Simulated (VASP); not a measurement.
# Rb2Be6Pt (Fm-3m) in VASP: single point with PBE

Aim: the single point of Rb2Be6Pt with PBE.

All numbers are computed with VASP 6.6.1; they aren't measurements. Logs are shortened: lines on timing, memory, paths and dates and some standing lists are left out, and cuts for length are marked.

## 1. The cell of the first run

The structure is cubic, space group Fm-3m (No. 225). The conventional cell has a = 8.052 Å, b = 8.052 Å, c = 8.052 Å, α = 90.00°, β = 90.00°, γ = 90.00°. Within 2.7 Å of Pt (site symmetry m-3m) lie 6 Be at 2.01 Å. Within 3.8 Å of Rb (site symmetry -43m) lie 12 Be at 2.85 Å and 4 Pt at 3.49 Å. Be (site symmetry 4mm) has 1 Pt at 2.01 Å within 2.7 Å.

## 2. Single point, PBE

POSCAR reads:

```
Rb2Be6Pt
1.0
    0.0000000000      4.0258780000      4.0258780000
    4.0258780000      0.0000000000      4.0258780000
    4.0258780000      4.0258780000      0.0000000000
Pt Rb Be
1 2 6
Direct
    0.0000000000      0.0000000000      0.0000000000
    0.2500000000      0.2500000000      0.2500000000
    0.7500000000      0.7500000000      0.7500000000
    0.7500000000      0.2500000000      0.2500000000
    0.2500000000      0.7500000000      0.2500000000
    0.2500000000      0.7500000000      0.7500000000
    0.7500000000      0.2500000000      0.7500000000
    0.2500000000      0.2500000000      0.7500000000
    0.7500000000      0.7500000000      0.2500000000
```

INCAR.step1 reads:

```
SYSTEM = Rb2Be6Pt
ALGO     = Normal         ! electronic algorithm
EDIFF    = 1E-7           ! SCF threshold, eV
ENCUT    = 520            ! plane-wave cutoff, eV
GGA      = PE             ! functional
ISIF     = 2              ! what is computed and relaxed
ISMEAR   = -1             ! smearing method
LASPH    = .TRUE.         ! aspherical terms in the spheres
LCHARG   = .TRUE.         ! write CHGCAR
LMAXMIX  = 4              ! l up to which the mixer works
LREAL    = .FALSE.        ! projectors in reciprocal space
LWAVE    = .FALSE.        ! write WAVECAR
NBANDS   = 30             ! bands
NELM     = 100            ! most SCF steps
PREC     = Accurate       ! precision mode
SIGMA    = 0.1            ! smearing width, eV
```

KPOINTS.step1 reads:

```
k-points
0
G
  7 7 7
  0 0 0
```

INCAR.step2 reads:

```
SYSTEM = Rb2Be6Pt
ALGO     = Normal         ! electronic algorithm
EDIFF    = 1E-7           ! SCF threshold, eV
ENCUT    = 520            ! plane-wave cutoff, eV
GGA      = PE             ! functional
ICHARG   = 11             ! starting density
ISIF     = 2              ! what is computed and relaxed
ISMEAR   = -5             ! smearing method
LASPH    = .TRUE.         ! aspherical terms in the spheres
LCHARG   = .FALSE.        ! write CHGCAR
LMAXMIX  = 4              ! l up to which the mixer works
LORBIT   = 11             ! projections on sites
LREAL    = .FALSE.        ! projectors in reciprocal space
LWAVE    = .FALSE.        ! write WAVECAR
NEDOS    = 2001           ! points of the DOS
NELM     = 100            ! most SCF steps
PREC     = Accurate       ! precision mode
SIGMA    = 0.1            ! smearing width, eV
```

KPOINTS.step2 reads:

```
k-points
0
G
  11 11 11
  0 0 0
```

Potentials or basis: VASP PAW PBE potentials, release 64 (Pt, Rb_sv, Be).

On the command line:

```bash
$ cat potpaw_PBE.64/Pt/POTCAR potpaw_PBE.64/Rb_sv/POTCAR potpaw_PBE.64/Be/POTCAR > POTCAR
$ cp INCAR.step1 INCAR
$ cp KPOINTS.step1 KPOINTS
$ mpirun -np 1 vasp_std > vasp.out
$ cp INCAR.step2 INCAR
$ cp KPOINTS.step2 KPOINTS
$ mpirun -np 1 vasp_std > vasp.out
```

OUTCAR:

```text
SYSTEM = Rb2Be6Pt
   EDIFF = 1E-7
   ENCUT = 520
   GGA = PE
   ICHARG = 11
   ISIF = 2
   ISMEAR = -5
   LASPH = .TRUE.
   LORBIT = 11
   LREAL = .FALSE.
   NELM = 100
   PREC = Accurate

 ion  position               nearest neighbor table
   1  0.000  0.000  0.000-   4 2.01   5 2.01   6 2.01   7 2.01   8 2.01   9 2.01   2 3.49   3 3.49
                             3 3.49   3 3.49   3 3.49   2 3.49   2 3.49   2 3.49
   2  0.250  0.250  0.250-   4 2.85   5 2.85   8 2.85   6 2.85   7 2.85   8 2.85   5 2.85   6 2.85
                             9 2.85   4 2.85   7 2.85   9 2.85   1 3.49   1 3.49   1 3.49   1 3.49
   3  0.750  0.750  0.750-   6 2.85   7 2.85   9 2.85   4 2.85   5 2.85   9 2.85   4 2.85   7 2.85
                             8 2.85   5 2.85   6 2.85   8 2.85   1 3.49   1 3.49   1 3.49   1 3.49
   4  0.750  0.250  0.250-   1 2.01   2 2.85   3 2.85   3 2.85   2 2.85
   5  0.250  0.750  0.250-   1 2.01   2 2.85   3 2.85   2 2.85   3 2.85
   6  0.250  0.750  0.750-   1 2.01   3 2.85   2 2.85   2 2.85   3 2.85
   7  0.750  0.250  0.750-   1 2.01   3 2.85   2 2.85   3 2.85   2 2.85
   8  0.250  0.250  0.750-   1 2.01   2 2.85   2 2.85   3 2.85   3 2.85
   9  0.750  0.750  0.250-   1 2.01   3 2.85   3 2.85   2 2.85   2 2.85

  LATTYP: Found a face centered cubic cell.
 ALAT       =     8.0517560000

  Lattice vectors:

 A1 = (   0.0000000000,   4.0258780000,   4.0258780000)
 A2 = (   4.0258780000,   0.0000000000,   4.0258780000)
 A3 = (   4.0258780000,   4.0258780000,   0.0000000000)

Analysis of symmetry for initial positions (statically):
=====================================================================
 Subroutine PRICEL returns:
 Original cell was already a primitive cell.

 Routine SETGRP: Setting up the symmetry group for a
 face centered cubic supercell.

 Subroutine GETGRP returns: Found 48 space group operations
 (whereof 48 operations were pure point group operations)
 out of a pool of 48 trial point group operations.

The static configuration has the point symmetry O_h .

Analysis of symmetry for dynamics (positions and initial velocities):
=====================================================================
 Subroutine PRICEL returns:
 Original cell was already a primitive cell.

 Routine SETGRP: Setting up the symmetry group for a
 face centered cubic supercell.

 Subroutine GETGRP returns: Found 48 space group operations
 (whereof 48 operations were pure point group operations)
 out of a pool of 48 trial point group operations.

The dynamic configuration has the point symmetry O_h .

 Subroutine INISYM returns: Found 48 space group operations
 (whereof 48 operations are pure point group operations),
 and found     1 'primitive' translations

----------------------------------------------------------------------------------------
[... 135 lines left out ...]
   LHFCALC =     F    Hartree Fock is set to
   AEXX    =    0.0000 exact exchange contribution
   IVDW    =     0    specifies the selected vdW correction
   LEPSILON=     F    determine dielectric tensor
   LRPA    =     F    only Hartree local field effects (RPA)
 non-spin polarized calculation
 Fermi weights with tetrahedron method with Bloechl corrections
  energy-cutoff  :      520.00
  volume of cell :      130.50
 maximum number of plane-waves:      3539

 number of electron      39.9999998 magnetization

 Free energy of the ion-electron system (eV)
  ---------------------------------------------------
  ext. energy  EPLUGINS =         0.00000000
  ---------------------------------------------------
  free energy    TOTEN  =       -18.45224946 eV

  energy without entropy =      -18.45224946  energy(sigma->0) =      -18.45224946

 E-fermi :   4.9548     XC(G=0): -10.0595

 val. band max:        4.9970243258   @ k =   0.0909   0.0000   0.0000
 cond. band min:       4.9301995783   @ k =  -0.4545   0.4545   0.0000
 fundamental gap:     -0.0668247475
 Fermi energy:         4.9547773063

 k-point     1 :       0.0000    0.0000    0.0000
  band No.  band energies     occupation
      1     -21.9748      2.00000
      2     -21.8590      2.00000
      3      -6.8678      2.00000
      4      -6.8678      2.00000
      5      -6.8678      2.00000
      6      -6.3053      2.00000
[... 661 lines left out ...]
     24       6.3758      0.00000
     25       7.0310      0.00000

 [... further k-points ...]

------------------------ aborting loop because EDIFF is reached ----------------------------------------

  FORCE on cell =-STRESS in cart. coord.  units (eV):
  Direction    XX          YY          ZZ          XY          YZ          ZX
  --------------------------------------------------------------------------------------
  -------------------------------------------------------------------------------------
  Total       24.0670206     24.0670206     24.0670206      0.0000000      0.0000000      0.0000000
  in kB      295.4752351    295.4752351    295.4752351      0.0000000      0.0000000      0.0000000
  external PRESSURE =     295.4752351 kB  Pullay stress =       0.0000000 kB

 VOLUME and BASIS-vectors are now :
 -----------------------------------------------------------------------------
  energy-cutoff  :      520.00
  volume of cell :      130.50
      direct lattice vectors                 reciprocal lattice vectors
     0.000000000  4.025878000  4.025878000    -0.124196511  0.124196511  0.124196511
     4.025878000  0.000000000  4.025878000     0.124196511 -0.124196511  0.124196511
     4.025878000  4.025878000  0.000000000     0.124196511  0.124196511 -0.124196511

 POSITION                                       TOTAL-FORCE (eV/Angst)
 -----------------------------------------------------------------------------------
      0.00000      0.00000      0.00000        -0.000000     -0.000000      0.000000
      2.01294      2.01294      2.01294        -0.000000     -0.000000      0.000000
      6.03882      6.03882      6.03882        -0.000000     -0.000000      0.000000
      2.01294      4.02588      4.02588         3.545449     -0.000000      0.000000
      4.02588      2.01294      4.02588        -0.000000      3.545449      0.000000
      6.03882      4.02588      4.02588        -3.545449     -0.000000      0.000000
      4.02588      6.03882      4.02588        -0.000000     -3.545449      0.000000
      4.02588      4.02588      2.01294        -0.000000     -0.000000      3.545449
      4.02588      4.02588      6.03882        -0.000000     -0.000000     -3.545449
 -----------------------------------------------------------------------------------
    total drift:                               -0.000000      0.000000      0.000000

  FREE ENERGIE OF THE ION-ELECTRON SYSTEM (eV)
  ---------------------------------------------------
  free  energy   TOTEN  =       -18.4522494628 eV

  energy  without entropy=      -18.4522494628  energy(sigma->0) =      -18.45224946

 total charge

# of ion       s       p       d       tot
------------------------------------------
    1        1.006   1.221   8.246  10.472
    2        1.986   5.314   0.165   7.464
    3        1.986   5.314   0.165   7.464
    4        0.524   0.500   0.000   1.023
    5        0.524   0.500   0.000   1.023
    6        0.524   0.500   0.000   1.023
    7        0.524   0.500   0.000   1.023
    8        0.524   0.500   0.000   1.023
    9        0.524   0.500   0.000   1.023
--------------------------------------------------
tot          8.119  14.845   8.576  31.541
```

OUTCAR.step1:

```text
SYSTEM = Rb2Be6Pt
   EDIFF = 1E-7
   ENCUT = 520
   GGA = PE
   ISIF = 2
   ISMEAR = -1
   LASPH = .TRUE.
   LREAL = .FALSE.
[... 902 lines left out ...]
      4.02588      6.03882      4.02588        -0.000000     -3.530691      0.000000
      4.02588      4.02588      2.01294        -0.000000      0.000000      3.530691
      4.02588      4.02588      6.03882        -0.000000      0.000000     -3.530691
 -----------------------------------------------------------------------------------
    total drift:                               -0.000000      0.000000      0.000000

  FREE ENERGIE OF THE ION-ELECTRON SYSTEM (eV)
  ---------------------------------------------------
  free  energy   TOTEN  =       -18.5413521017 eV

  energy  without entropy=      -18.3787710743  energy(sigma->0) =      -18.46006159
```

Wall time 3.6 min (1 thread of Intel Xeon Platinum 8259CL at 2.50GHz (Skylake/Cascade Lake), shared host); peak memory 0.37 GiB.

Results:

| Property | Result |
| --- | --- |
| Valence electrons inside the program's atomic spheres | Pt 10.47; Rb 7.46; Be 1.02 |

Caveat: spin-orbit coupling is left out, which moves the levels of the heavy elements.
